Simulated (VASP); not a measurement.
# NiN2 (I4/mmm) in VASP: further runs

The runs below take NiN2 through single point, relaxation of cell and atoms, with PBE.

All numbers are computed with VASP 6.6.1; they aren't measurements. Logs are shortened: lines on timing, memory, paths and dates and some standing lists are left out, and cuts for length are marked.

**1. The cell of the first run**

The structure is tetragonal, space group I4/mmm (No. 139). The conventional cell has a = 3.393 Å, b = 3.393 Å, c = 4.393 Å, α = 90.00°, β = 90.00°, γ = 90.00°. Ni (site symmetry 4/mmm) has 8 N at 2.02 Å within 2.7 Å. Within 2.7 Å of N (site symmetry -4m2) lie 4 Ni at 2.02 Å and 6 N at 2.20 to 2.40 Å.

**2. Single point, PBE**

File INCAR:

```
SYSTEM = NiN2
PREC = Accurate ; ENCUT = 520
EDIFF = 1E-6 ; ISMEAR = 0
SIGMA = 0.1 ; LREAL = .FALSE.
LASPH = .TRUE. ; NELM = 60
ALGO = Normal ; ISIF = 2
LWAVE = .FALSE. ; LCHARG = .TRUE.
GGA = PE ; LELF = .TRUE.
LVHAR = .TRUE. ; NBANDS = 29
```

File KPOINTS:

```
regular mesh
0
G
  6 6 4
  0 0 0
```

File POSCAR:

```
NiN2
1.0
    3.3929869501      0.0000000000      0.0000000000
    0.0000000000      3.3929869501      0.0000000000
    0.0000000000      0.0000000000      4.3934224639
Ni N
2 4
Direct
    0.0000000000      0.0000000000      0.0000000000
    0.5000000000      0.5000000000      0.5000000000
    0.0000000000      0.5000000000      0.2500148503
    0.0000000000      0.5000000000      0.7500148503
    0.5000000000      0.0000000000      0.2499851497
    0.5000000000      0.0000000000      0.7499851497
```

Potentials or basis: VASP PAW PBE potentials, release 64 (Ni, N).

On the command line:

```bash
> cat potpaw_PBE.64/Ni/POTCAR potpaw_PBE.64/N/POTCAR > POTCAR
> mpirun -np 1 vasp_std > vasp.out
```

OUTCAR:

```text
SYSTEM = NiN2
   PREC = Accurate
   ENCUT = 520
   EDIFF = 1E-6
   ISMEAR = 0
   LREAL = .FALSE.
   LASPH = .TRUE.
   NELM = 60
   ISIF = 2
   GGA = PE

 ion  position               nearest neighbor table
   1  0.000  0.000  0.000-   4 2.02   5 2.02   4 2.02   5 2.02   3 2.02   3 2.02   6 2.02   6 2.02

   2  0.500  0.500  0.500-   3 2.02   6 2.02   6 2.02   3 2.02   5 2.02   5 2.02   4 2.02   4 2.02

   3  0.000  0.500  0.250-   2 2.02   2 2.02   1 2.02   1 2.02
   4  0.000  0.500  0.750-   1 2.02   1 2.02   2 2.02   2 2.02
   5  0.500  0.000  0.250-   1 2.02   1 2.02   2 2.02   2 2.02
   6  0.500  0.000  0.750-   2 2.02   2 2.02   1 2.02   1 2.02

  LATTYP: Found a simple tetragonal cell.
 ALAT       =     3.3929869501
 C/A-ratio  =     1.2948539233

  Lattice vectors:

 A1 = (   3.3929869501,   0.0000000000,   0.0000000000)
 A2 = (   0.0000000000,   3.3929869501,   0.0000000000)
 A3 = (   0.0000000000,   0.0000000000,   4.3934224639)

Analysis of symmetry for initial positions (statically):
=====================================================================
 Subroutine PRICEL returns:
 Original cell was already a primitive cell.

 Routine SETGRP: Setting up the symmetry group for a
 simple tetragonal supercell.

 Subroutine GETGRP returns: Found 16 space group operations
 (whereof  8 operations were pure point group operations)
 out of a pool of 16 trial point group operations.

The static configuration has the point symmetry D_2d.
 The point group associated with its full space group is D_4h.

Analysis of symmetry for dynamics (positions and initial velocities):
=====================================================================
 Subroutine PRICEL returns:
 Original cell was already a primitive cell.

 Routine SETGRP: Setting up the symmetry group for a
 simple tetragonal supercell.

 Subroutine GETGRP returns: Found 16 space group operations
 (whereof  8 operations were pure point group operations)
 out of a pool of 16 trial point group operations.

The dynamic configuration has the point symmetry D_2d.
 The point group associated with its full space group is D_4h.

 Subroutine INISYM returns: Found 16 space group operations
 (whereof  8 operations are pure point group operations),
 and found     1 'primitive' translations

----------------------------------------------------------------------------------------

                                     Primitive cell

  volume of cell :      50.5787

  direct lattice vectors                    reciprocal lattice vectors
     3.392986950  0.000000000  0.000000000     0.294725566  0.000000000  0.000000000
     0.000000000  3.392986950  0.000000000     0.000000000  0.294725566  0.000000000
     0.000000000  0.000000000  4.393422464     0.000000000  0.000000000  0.227612985

  length of vectors
     3.392986950  3.392986950  4.393422464     0.294725566  0.294725566  0.227612985

  position of ions in fractional coordinates (direct lattice)
     0.000000000  0.000000000  0.000000000
     0.500000000  0.500000000  0.500000000
     0.000000000  0.500000000  0.250014850
     0.000000000  0.500000000  0.750014850
     0.500000000  0.000000000  0.249985150
     0.500000000  0.000000000  0.749985150

  ion indices of the primitive-cell ions
   primitive index   ion index
                 1           1
                 2           2
                 3           3
                 4           4
                 5           5
                 6           6

----------------------------------------------------------------------------------------

 KPOINTS: regular mesh

Automatic generation of k-mesh.
 Grid dimensions read from file:
 generate k-points for:    6    6    4

 Generating k-lattice:

  Cartesian coordinates                     Fractional coordinates (reciprocal lattice)
     0.049120928  0.000000000  0.000000000     0.166666667  0.000000000  0.000000000
     0.000000000  0.049120928  0.000000000     0.000000000  0.166666667  0.000000000
     0.000000000  0.000000000  0.056903246     0.000000000  0.000000000  0.250000000

  Length of vectors
     0.049120928  0.049120928  0.056903246

  Shift w.r.t. Gamma in fractional coordinates (k-lattice)
     0.000000000  0.000000000  0.000000000

 Subroutine IBZKPT returns following result:
 ===========================================

 Found     30 irreducible k-points:

 Following reciprocal coordinates:
            Coordinates               Weight
  0.000000  0.000000  0.000000      1.000000
  0.166667  0.000000  0.000000      4.000000
  0.333333  0.000000  0.000000      4.000000
  0.500000  0.000000  0.000000      2.000000
  0.166667  0.166667  0.000000      4.000000
  0.333333  0.166667  0.000000      8.000000
[... 16 lines left out ...]
  0.333333  0.000000  0.500000      4.000000
  0.500000  0.000000  0.500000      2.000000
 [... further k-points ...]
   k-points           NKPTS =     30   k-points in BZ     NKDIM =     30   number of bands    NBANDS=     29
   number of dos      NEDOS =    301   number of ions     NIONS =      6
   total plane-waves  NPLWV =  28224
   dimension x,y,z NGX =    28 NGY =   28 NGZ =   36
   dimension x,y,z NGXF=    56 NGYF=   56 NGZF=   72
   ions per type =               2   4
   NGX,Y,Z   is equivalent  to a cutoff of  13.72, 13.72, 13.62 a.u.
   NGXF,Y,Z  is equivalent  to a cutoff of  27.44, 27.44, 27.24 a.u.
 SYSTEM =  NiN2
   PREC   = accura    normal or accurate (medium, high low for compatibility)
   ISTART =      0    job   : 0-new  1-cont  2-samecut
   ICHARG =      2    charge: 1-file 2-atom 10-const
   ISPIN  =      1    spin polarized calculation?
   LNONCOLLINEAR =      F non collinear calculations
   LSORBIT =      F    spin-orbit coupling
   LASPH  =      T    aspherical Exc in radial PAW
   ENCUT  =  520.0 eV  38.22 Ry    6.18 a.u.   6.31  6.31  8.17*2*pi/ulx,y,z
   NELM   =     60;   NELMIN=  2; NELMDL= -5     # of ELM steps
   EDIFF  = 0.1E-05   stopping-criterion for ELM
   LREAL  =      F    real-space projection
   EDIFFG = 0.1E-04   stopping-criterion for IOM
   NSW    =      0    number of steps for IOM
   IBRION =     -1    ionic relax: 0-MD 1-quasi-New 2-CG
   NFREE  =      0    steps in history (QN), initial steepest desc. (CG)
   ISIF   =      2    stress and relaxation
   ISYM   =      2    0-nonsym 1-usesym 2-fastsym
   POTIM  = 0.5000    time-step for ionic-motion
   TEBEG  =    0.0;   TEEND  =   0.0 temperature during run
   PSTRESS=    0.0 pullay stress
   NELECT =      40.0000    total number of electrons
   NUPDOWN=      -1.0000    fix difference up-down
   EMIN   =  10.00;   EMAX   =-10.00  energy-range for DOS
   EFERMI =   0.00;   METHOD = LEGACY
   ISMEAR =     0;   SIGMA  =   0.10  broadening in eV -4-tet -1-fermi 0-gaus
   EFERMI_NEDOS =   21; number of points for ismear=-14 and -15
   IALGO  =     38    algorithm
   IMIX   =      4    mixing-type and parameters
     AMIX     =   0.40;   BMIX     =  1.00
     AMIX_MAG =   1.60;   BMIX_MAG =  1.00
  volume/ion in A,a.u.               =       8.43        56.89
  Fermi-wavevector in a.u.,A,eV,Ry     =   1.513930  2.860912 31.184324  2.291983
  Thomas-Fermi vector in A             =   2.623655
   LORBIT       =      0    0 simple, 1 ext, 2 COOP (PROOUT), +10 PAW based schemes
   GGA     = PE    functional components
   LHFCALC =     F    Hartree Fock is set to
   AEXX    =    0.0000 exact exchange contribution
   IVDW    =     0    specifies the selected vdW correction
   LEPSILON=     F    determine dielectric tensor
   LRPA    =     F    only Hartree local field effects (RPA)
 non-spin polarized calculation
 Gauss-broadening in eV      SIGMA  =   0.10
  energy-cutoff  :      520.00
  volume of cell :       50.58
 maximum number of plane-waves:      1380
 NGX is ok and might be reduce to    28
   NGX = 13   NGY = 13   NGZ = 17

 number of electron      40.0000005 magnetization

 Free energy of the ion-electron system (eV)
  ---------------------------------------------------
  ext. energy  EPLUGINS =         0.00000000
  ---------------------------------------------------
  free energy    TOTEN  =       -35.85783763 eV

  energy without entropy =      -35.83832924  energy(sigma->0) =      -35.84808343

 E-fermi :   7.4080     XC(G=0): -12.6582

 val. band max:        7.4058260857   @ k =   0.5000   0.1667   0.5000
 cond. band min:       7.4099094798   @ k =   0.3333   0.1667   0.0000
 fundamental gap:      0.0040833941
 Fermi energy:         7.4079980606

 k-point     1 :       0.0000    0.0000    0.0000
  band No.  band energies     occupation
      1     -10.7701      2.00000
      2      -6.9783      2.00000
      3      -6.6765      2.00000
      4      -3.0403      2.00000
      5      -1.0383      2.00000
      6       0.7029      2.00000
[... 21 lines left out ...]
     28      17.2522      0.00000
     29      18.6701      0.00000

 k-point     2 :       0.1667    0.0000    0.0000
  band No.  band energies     occupation
      1     -10.5205      2.00000
      2      -6.9409      2.00000
      3      -6.8281      2.00000
      4      -3.6115      2.00000
      5      -0.7879      2.00000
      6       0.7427      2.00000
[... 21 lines left out ...]
     28      17.9038      0.00000
     29      18.6185      0.00000

 k-point     3 :       0.3333    0.0000    0.0000
  band No.  band energies     occupation
      1      -9.8140      2.00000
      2      -7.7153      2.00000
      3      -6.3794      2.00000
      4      -4.6679      2.00000
      5      -0.1426      2.00000
      6       0.7417      2.00000
[... 638 lines left out ...]
      5       1.7062      2.00000
      6       1.7064      2.00000
[... 21 lines left out ...]
     28      18.6881      0.00000
     29      20.0728      0.00000

 k-point    24 :       0.5000    0.0000    0.5000
  band No.  band energies     occupation
      1      -7.8100      2.00000
      2      -7.8100      2.00000
      3      -7.3403      2.00000
      4      -7.3403      2.00000
      5       1.8576      2.00000
      6       1.8576      2.00000
[... 21 lines left out ...]
     28      19.3309      0.00000
     29      20.3957      0.00000

 [... further k-points ...]

------------------------ aborting loop because EDIFF is reached ----------------------------------------

  FORCE on cell =-STRESS in cart. coord.  units (eV):
  Direction    XX          YY          ZZ          XY          YZ          ZX
  --------------------------------------------------------------------------------------
  -------------------------------------------------------------------------------------
  Total        0.1663491      0.1663491     -0.1564413      0.0000000      0.0000000      0.0000000
  in kB        5.2694316      5.2694316     -4.9555804      0.0000000      0.0000000      0.0000000
  external PRESSURE =       1.8610943 kB  Pullay stress =       0.0000000 kB

 VOLUME and BASIS-vectors are now :
 -----------------------------------------------------------------------------
  energy-cutoff  :      520.00
  volume of cell :       50.58
      direct lattice vectors                 reciprocal lattice vectors
     3.392986950  0.000000000  0.000000000     0.294725566  0.000000000  0.000000000
     0.000000000  3.392986950  0.000000000     0.000000000  0.294725566  0.000000000
     0.000000000  0.000000000  4.393422464     0.000000000  0.000000000  0.227612985

 POSITION                                       TOTAL-FORCE (eV/Angst)
 -----------------------------------------------------------------------------------
      0.00000      0.00000      0.00000         0.000000      0.000000      0.000000
      1.69649      1.69649      2.19671        -0.000000      0.000000      0.000000
      0.00000      1.69649      1.09842         0.000000      0.000000     -0.000360
      0.00000      1.69649      3.29513         0.000000      0.000000     -0.000360
      1.69649      0.00000      1.09829         0.000000      0.000000      0.000360
      1.69649      0.00000      3.29500        -0.000000      0.000000      0.000360
 -----------------------------------------------------------------------------------
    total drift:                                0.000000      0.000000      0.000000

  FREE ENERGIE OF THE ION-ELECTRON SYSTEM (eV)
  ---------------------------------------------------
  free  energy   TOTEN  =       -35.8578376261 eV

  energy  without entropy=      -35.8383292377  energy(sigma->0) =      -35.84808343
```

Wall time 29 s (1 thread of Intel Xeon 6975P-C (Granite Rapids), shared host); peak memory 0.18 GiB.

What came out:

```
Free energy            : -35.8578 eV
Pressure               : 0.2 GPa
Band gap on the k mesh : zero (bands 20 and 21 overlap by 1.39 eV)
```

Stress tensor (GPa, compression positive):
```
 0.53  0.00  0.00
 0.00  0.53  0.00
 0.00  0.00 -0.50
```

Levels at points of the mesh, in eV from the Fermi level:
```tsv
k point	band 16	band 17	band 18	band 19	band 20	band 21	band 22	band 23	band 24	band 25
(0.00, 0.00, 0.00)	-1.94	-1.14	-0.28	-0.28	0.78	1.55	1.55	1.64	2.61	2.61
(0.50, 0.00, 0.00)	-2.24	-1.40	-1.40	-1.39	-1.39	0.04	0.04	1.76	1.76	2.83
(0.50, 0.50, 0.00)	-2.49	-2.16	-2.16	-1.17	-1.17	1.72	1.72	2.36	2.36	3.24
(0.00, 0.00, 0.50)	-1.67	-1.67	-1.67	-1.10	-1.10	1.32	1.32	1.67	1.67	1.67
(0.50, 0.00, 0.50)	-2.58	-2.54	-2.54	-1.92	-1.92	-0.61	-0.61	1.47	1.47	1.51
(0.50, 0.50, 0.50)	-2.47	-1.63	-1.63	0.16	0.16	0.16	0.16	1.18	1.18	2.84
```

Caveat: the run has no spin polarisation. Spin polarisation is off, so any magnetic state and its effect on volume and gap are missing.

[end of part 1 of 2]
